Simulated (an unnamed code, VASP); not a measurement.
## Bi3O: VASP beside the unnamed code

Contents of INCAR:

```
SYSTEM = Bi3O
  PREC = Accurate
  ENCUT = 600
  EDIFF = 1E-6
  ISMEAR = 0
  SIGMA = 0.1
  LREAL = .FALSE.
  LASPH = .TRUE.
  NELM = 80
  ALGO = Normal
  ISIF = 3
  LWAVE = .FALSE.
  LCHARG = .FALSE.
  GGA = PE
  IBRION = 2
  NSW = 90
  EDIFFG = -0.04
```

The input KPOINTS:

```
regular mesh
0
G
  6 6 4
  0 0 0
```

File POSCAR:

```
Bi3O
1.0
    4.3166199700      0.0000000000      0.0000000000
   -2.1583099900      3.7383025500      0.0000000000
    0.0000000000      0.0000000000      6.7526983500
Bi O
3 1
Direct
    0.3333333300      0.6666666700      0.5000000000
    0.6666666700      0.3333333300      0.5000000000
    0.0000000000      0.0000000000      0.0000000000
    0.0000000000      0.0000000000      0.5000000000
```

Input for the unnamed code:

```yaml
crystal:
  lattice:
    - [4.31661997, 0.0, 0.0]
    - [-2.15830999, 3.73830255, 0.0]
    - [0.0, 0.0, 6.75269835]
  atoms:
    - { symbol: Bi, position: [0.33333333, 0.66666667, 0.5] }
    - { symbol: Bi, position: [0.66666667, 0.33333333, 0.5] }
    - { symbol: Bi, position: [0.0, 0.0, 0.0] }
    - { symbol: O, position: [0.0, 0.0, 0.5] }
basis:
  ecutwfc: 420
kpoints:
  mp_grid: { grid: [6, 6, 4] }
hamiltonian:
  xc: pbe
scf:
  occupations: { method: gaussian, width: 0.1 }
  lower_state_search: "off"
output:
  forces: true
  stress: true
  eigenvalues: true
relax:
  adjacent_minimum: "off"
  f_tol: 0.04
  max_steps: 70
  cell: { stress_tol: 0.4 }
```

Alike in both runs: task relaxation of cell and atoms; functional PBE; k mesh 6 × 6 × 4; occupations gaussian, width 0.1 eV; no spin polarisation.

|  | VASP | unnamed code |
| --- | --- | --- |
| version | VASP 6.6.1 | unnamed code |
| potentials or method | VASP PAW PBE potentials, release 64 (Bi_d, O) | scalar-relativistic, plane waves, PAW |
| plane-wave cutoff (eV) | 600 | 420 |
| valence electrons in the cell | 51 | 51 |

The unnamed code gave:

| Quantity | Value |
| --- | --- |
| gap on the k mesh at the Fermi level, each at its own relaxed structure (eV) | none |
| relaxed volume (Å³/atom) | 28.33 |
| relaxed length of the cell vector where the two differ most in proportion (Å) | 5.371 |

**Question.** Estimate VASP's values.

**Answer.** gap on the k mesh at the Fermi level, each at its own relaxed structure (eV): none; relaxed volume (Å³/atom): 28.11; relaxed length of the cell vector where the two differ most in proportion (Å): 5.341.

A gap of «none» marks a metal or a gap that the smearing closes.

Spin-orbit coupling is off throughout.

Run times:

- unnamed code: 60 s of wall time on 1 thread of an Intel Xeon Platinum 8259CL (Skylake/Cascade Lake), started by `dft run input.yaml --threads 1 --pin off --max-ram 2560MiB --backend cpu --events-out ev --progress --plain --runs-dir out`.

Each time is that of a single run on a shared host, so it is rough. The unnamed code's time covers its whole relaxation, of 16 steps. The unnamed code was a development build.
